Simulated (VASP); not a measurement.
Here is a VASP 6.6.1 calculation.

File POSCAR:

```
MgS
1.0
    0.0000000000      2.6015177400      2.6015177400
    2.6015177400      0.0000000000      2.6015177400
    2.6015177400      2.6015177400      0.0000000000
Mg S
1 1
Direct
    0.0000000000      0.0000000000      0.0000000000
    0.5000000000      0.5000000000      0.5000000000
```

The input INCAR.step1:

```
SYSTEM = MgS
ALGO = Normal
EDIFF = 1E-8
ENCUT = 500
ISMEAR = 0
LASPH = .True.
LCHARG = .False.
LMIXTAU = .True.
LREAL = .False.
LWAVE = .True.
METAGGA = R2SCAN
NELM = 100
PREC = Accurate
SIGMA = 0.01
```

Contents of INCAR.step2:

```
SYSTEM = MgS
ALGO = Exact
EDIFF = 1E-8
ENCUT = 500
ISMEAR = 0
ISTART = 1
LASPH = .True.
LCHARG = .False.
LMIXTAU = .True.
LOPTICS = .True.
LREAL = .False.
LWAVE = .True.
METAGGA = R2SCAN
NBANDS = 34
NELM = 1
PREC = Accurate
SIGMA = 0.01
```

Contents of INCAR.step3:

```
SYSTEM = MgS
ALGO = EVGW0
EDIFF = 1E-8
ENCUT = 500
ENCUTGW = 200.0
ISMEAR = 0
ISTART = 1
LASPH = .True.
LCHARG = .False.
LMIXTAU = .True.
LREAL = .False.
LWAVE = .False.
METAGGA = R2SCAN
NBANDS = 34
NBANDSGW = 12
NELMGW = 1
NOMEGA = 96
OMEGAMAX = 20
PREC = Accurate
PRECFOCK = Fast
SIGMA = 0.01
```

File KPOINTS:

```
k-points
0
Gamma
  4 4 4
  0 0 0
```

Potentials or basis: VASP PAW PBE potentials, release 64 (Mg_GW, S_GW).

Run with:

```bash
$ cat potpaw_PBE.64/Mg_GW/POTCAR potpaw_PBE.64/S_GW/POTCAR > POTCAR
$ cp INCAR.step1 INCAR
$ mpirun -np 1 vasp_std > vasp.out
$ cp INCAR.step2 INCAR
$ mpirun -np 1 vasp_std > vasp.out
$ cp INCAR.step3 INCAR
$ mpirun -np 1 vasp_std > vasp.out
```

Question: Estimate the quasiparticle gap.

Answer: 4.45 eV.

Question: What does it give for the least direct quasiparticle gap?

Answer: 5.46 eV.

Question: Estimate the least direct gap of the starting levels on the mesh.

Answer: 4.62 eV.

Question: Estimate the band gap of the starting levels on the mesh.

Answer: 3.41 eV.

Caveat: the k points lie up to 0.52 Å⁻¹ apart; bands, screening cutoff and mesh are small and nothing is extrapolated, so the quasiparticle values aren't converged.

Run time: the VASP run behind this (2 atoms in its input) took 76 s on one MPI rank of AMD EPYC 9R45 (Zen 5). The host was shared with other jobs.
